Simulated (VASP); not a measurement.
# I (Fm-3m) in VASP: relaxation of cell and atoms with PBE

Aim: the relaxation of cell and atoms of I with PBE.

Everything below comes from runs of VASP 6.6.1. Logs are shortened: lines on timing, memory, paths and dates and some standing lists are left out, and cuts for length are marked.

## (1) The cell of the first run

The structure is cubic, space group Fm-3m (No. 225). Conventional cell: a = 5.080 Å, b = 5.080 Å, c = 5.080 Å, α = 90.00°, β = 90.00°, γ = 90.00°. Within 4.7 Å of I (site symmetry m-3m) lie 12 I at 3.59 Å.

## (2) Relaxation of cell and atoms, PBE

The input, INCAR:

```
SYSTEM = I
ALGO = Normal
EDIFF = 1E-7
EDIFFG = -0.02
ENCUT = 500
GGA = PE
GGA_COMPAT = .False.
IBRION = 2
ISIF = 3
ISMEAR = 0
LASPH = .True.
LCHARG = .False.
LREAL = .False.
LWAVE = .False.
NELM = 120
NELMIN = 4
NSW = 60
PREC = Accurate
SIGMA = 0.02
```

The input, KPOINTS:

```
k-points
0
Gamma
  8 8 8
  0 0 0
```

The input, POSCAR:

```
I
1.0
    0.0000000000      2.5400000000      2.5400000000
    2.5400000000      0.0000000000      2.5400000000
    2.5400000000      2.5400000000      0.0000000000
I
1
Direct
    0.0000000000      0.0000000000      0.0000000000
```

Potentials or basis: VASP PAW PBE potentials, release 64 (I).

Started as:

```sh
cat potpaw_PBE.64/I/POTCAR > POTCAR
mpirun -np 1 vasp_std > vasp.out
```

OUTCAR:

```text
SYSTEM = I
   EDIFF = 1E-7
   EDIFFG = -0.02
   ENCUT = 500
   GGA = PE
   IBRION = 2
   ISIF = 3
   ISMEAR = 0
   LASPH = .True.
   LREAL = .False.
   NELM = 120
   NELMIN = 4
   NSW = 60
   PREC = Accurate

 ion  position               nearest neighbor table
   1  0.000  0.000  0.000-

  LATTYP: Found a face centered cubic cell.
 ALAT       =     5.0800000000

  Lattice vectors:

 A1 = (   0.0000000000,   2.5400000000,   2.5400000000)
 A2 = (   2.5400000000,   0.0000000000,   2.5400000000)
 A3 = (   2.5400000000,   2.5400000000,   0.0000000000)

Analysis of symmetry for initial positions (statically):
=====================================================================
 Subroutine PRICEL returns:
 Original cell was already a primitive cell.

 Routine SETGRP: Setting up the symmetry group for a
 face centered cubic supercell.

 Subroutine GETGRP returns: Found 48 space group operations
 (whereof 48 operations were pure point group operations)
 out of a pool of 48 trial point group operations.

The static configuration has the point symmetry O_h .

Analysis of symmetry for dynamics (positions and initial velocities):
=====================================================================
 Subroutine PRICEL returns:
 Original cell was already a primitive cell.

 Routine SETGRP: Setting up the symmetry group for a
 face centered cubic supercell.

 Subroutine GETGRP returns: Found 48 space group operations
 (whereof 48 operations were pure point group operations)
 out of a pool of 48 trial point group operations.

The dynamic configuration has the point symmetry O_h .

 Subroutine INISYM returns: Found 48 space group operations
 (whereof 48 operations are pure point group operations),
 and found     1 'primitive' translations

----------------------------------------------------------------------------------------

                                     Primitive cell

  volume of cell :      32.7741

  direct lattice vectors                    reciprocal lattice vectors
     0.000000000  2.540000000  2.540000000    -0.196850394  0.196850394  0.196850394
     2.540000000  0.000000000  2.540000000     0.196850394 -0.196850394  0.196850394
     2.540000000  2.540000000  0.000000000     0.196850394  0.196850394 -0.196850394

  length of vectors
     3.592102448  3.592102448  3.592102448     0.340954883  0.340954883  0.340954883

  position of ions in fractional coordinates (direct lattice)
[... 85 lines left out ...]
   POTIM  = 0.5000    time-step for ionic-motion
   TEBEG  =    0.0;   TEEND  =   0.0 temperature during run
   PSTRESS=    0.0 pullay stress
   NELECT =       7.0000    total number of electrons
   NUPDOWN=      -1.0000    fix difference up-down
   EMIN   =  10.00;   EMAX   =-10.00  energy-range for DOS
   EFERMI =   0.00;   METHOD = LEGACY
   ISMEAR =     0;   SIGMA  =   0.02  broadening in eV -4-tet -1-fermi 0-gaus
   EFERMI_NEDOS =   21; number of points for ismear=-14 and -15
   IALGO  =     38    algorithm
   IMIX   =      4    mixing-type and parameters
     AMIX     =   0.40;   BMIX     =  1.00
     AMIX_MAG =   1.60;   BMIX_MAG =  1.00
  volume/ion in A,a.u.               =      32.77       221.17
  Fermi-wavevector in a.u.,A,eV,Ry     =   0.978582  1.849251 13.029243  0.957622
  Thomas-Fermi vector in A             =   2.109369
   LORBIT       =      0    0 simple, 1 ext, 2 COOP (PROOUT), +10 PAW based schemes
   GGA     = PE    functional components
   LHFCALC =     F    Hartree Fock is set to
   AEXX    =    0.0000 exact exchange contribution
   IVDW    =     0    specifies the selected vdW correction
   LEPSILON=     F    determine dielectric tensor
   LRPA    =     F    only Hartree local field effects (RPA)
 conjugate gradient relaxation of ions
 non-spin polarized calculation
 Gauss-broadening in eV      SIGMA  =   0.02
  energy-cutoff  :      500.00
  volume of cell :       32.77
 maximum number of plane-waves:       869
 NGX is ok and might be reduce to    28

--------------------------------------- Ionic step        1  -------------------------------------------

 number of electron       7.0000000 magnetization

 Free energy of the ion-electron system (eV)
  ---------------------------------------------------
  ext. energy  EPLUGINS =         0.00000000
  ---------------------------------------------------
  free energy    TOTEN  =        -1.02197167 eV

  energy without entropy =       -1.02106656  energy(sigma->0) =       -1.02151912

------------------------ aborting loop because EDIFF is reached ----------------------------------------

  FORCE on cell =-STRESS in cart. coord.  units (eV):
  Direction    XX          YY          ZZ          XY          YZ          ZX
  --------------------------------------------------------------------------------------
  -------------------------------------------------------------------------------------
  Total        0.3796901      0.3796901      0.3796901      0.0000000      0.0000000     -0.0000000
  in kB       18.5613148     18.5613148     18.5613148      0.0000000      0.0000000     -0.0000000
  external PRESSURE =      18.5613148 kB  Pullay stress =       0.0000000 kB
[... 57 lines left out ...]
--------------------------------------- Ionic step        3  -------------------------------------------

 number of electron       6.9999999 magnetization

 Free energy of the ion-electron system (eV)
  ---------------------------------------------------
  ext. energy  EPLUGINS =         0.00000000
  ---------------------------------------------------
  free energy    TOTEN  =        -1.03436944 eV

  energy without entropy =       -1.03340295  energy(sigma->0) =       -1.03388620

 E-fermi :   4.4479     XC(G=0):  -9.1058

 val. band max:        4.4457549279   @ k =   0.3750   0.1250   0.0000
 cond. band min:       4.4577636630   @ k =   0.5000   0.1250   0.0000
 fundamental gap:      0.0120087351
 Fermi energy:         4.4478782099

 k-point     1 :       0.0000    0.0000    0.0000
  band No.  band energies     occupation
      1      -8.9528      2.00000
      2       5.4344      0.00000
      3       5.4344      0.00000
      4       5.4344      0.00000
      5      11.6090      0.00000
      6      14.0968      0.00000
      7      14.0968      0.00000
[... 221 lines left out ...]
 k-point    24 :      -0.3750    0.2500    0.1250
  band No.  band energies     occupation
      1      -7.2866      2.00000
      2       0.4690      2.00000
      3       2.8474      2.00000
      4       4.0332      2.00000
      5      11.9006      0.00000
      6      12.6523      0.00000
      7      15.5719      0.00000

 [... further k-points ...]
[... 5 lines left out ...]
  --------------------------------------------------------------------------------------
  -------------------------------------------------------------------------------------
  Total       -0.0052163     -0.0052163     -0.0052163     -0.0000000     -0.0000000     -0.0000000
  in kB       -0.2380992     -0.2380992     -0.2380992     -0.0000000     -0.0000000     -0.0000000
  external PRESSURE =      -0.2380992 kB  Pullay stress =       0.0000000 kB
[... 16 lines left out ...]
  FREE ENERGIE OF THE ION-ELECTRON SYSTEM (eV)
  ---------------------------------------------------
  free  energy   TOTEN  =        -1.0343694441 eV

  energy  without entropy=       -1.0334029533  energy(sigma->0) =       -1.03388620

 reached required accuracy - stopping structural energy minimisation
```

OSZICAR:

```text
N       E                     dE             d eps       ncg     rms          rms(c)
DAV:   1     0.190262750105E+02    0.19026E+02   -0.24167E+03   406   0.682E+02
DAV:   2    -0.515703305787E+00   -0.19542E+02   -0.19423E+02   560   0.927E+01
DAV:   3    -0.101902673707E+01   -0.50332E+00   -0.50127E+00   511   0.182E+01
[... 33 lines left out ...]
DAV:   8    -0.103437342618E+01    0.47800E-06   -0.11389E-08   308   0.940E-04    0.771E-02
DAV:   9    -0.103437082168E+01    0.26045E-05   -0.52032E-07   497   0.524E-03    0.311E-02
DAV:  10    -0.103436965978E+01    0.11619E-05   -0.16754E-07   518   0.307E-03    0.737E-03
DAV:  11    -0.103436946645E+01    0.19333E-06   -0.81956E-09   315   0.775E-04    0.319E-03
DAV:  12    -0.103436944411E+01    0.22342E-07   -0.10834E-09   294   0.333E-04
   3 F= -.10343694E+01 E0= -.10338862E+01  d E =-.123978E-01
```

Run time: 14 s. Hardware: 1 thread of Intel Xeon Platinum 8488C (Sapphire Rapids), shared host; peak memory 0.16 GiB.

What came out:

| Quantity | Value |
| --- | --- |
| Free energy | -1.0344 eV |
| Relaxed volume | 35.10 Å³/atom |
| Relaxed cell | a = 3.675 Å, b = 3.675 Å, c = 3.675 Å, α = 60.00°, β = 60.00°, γ = 60.00° |
| Space group after relaxing (to 0.1 Å) | Fm-3m (No. 225) |
| Energy gained by relaxing | 12.4 meV/atom |
| Ionic steps | 3 |
| Pressure after relaxing | 0.0 GPa |
| Band gap on the k mesh | zero (an odd number of electrons rules out a gap without spin polarisation) |

The path:
```
step  energy change (eV)  largest force (eV/Å)  pressure (GPa)  volume (Å³)
   1              0.0000                0.0000            1.86        32.77
   2             -0.0120                0.0000            0.32        34.61
   3             -0.0124                0.0000           -0.02        35.10
```

Final structure:
```xyz
1
Lattice="0.0000 2.5987 2.5987 2.5987 0.0000 2.5987 2.5987 2.5987 0.0000" Properties=species:S:1:pos:R:3 pbc="T T T"
I     0.0000    0.0000    0.0000
```

Caveat: spin-orbit coupling is left out, which moves the levels of the heavy elements; an odd number of electrons without spin polarisation forces a metal; a magnetic or distorted state may lie lower.
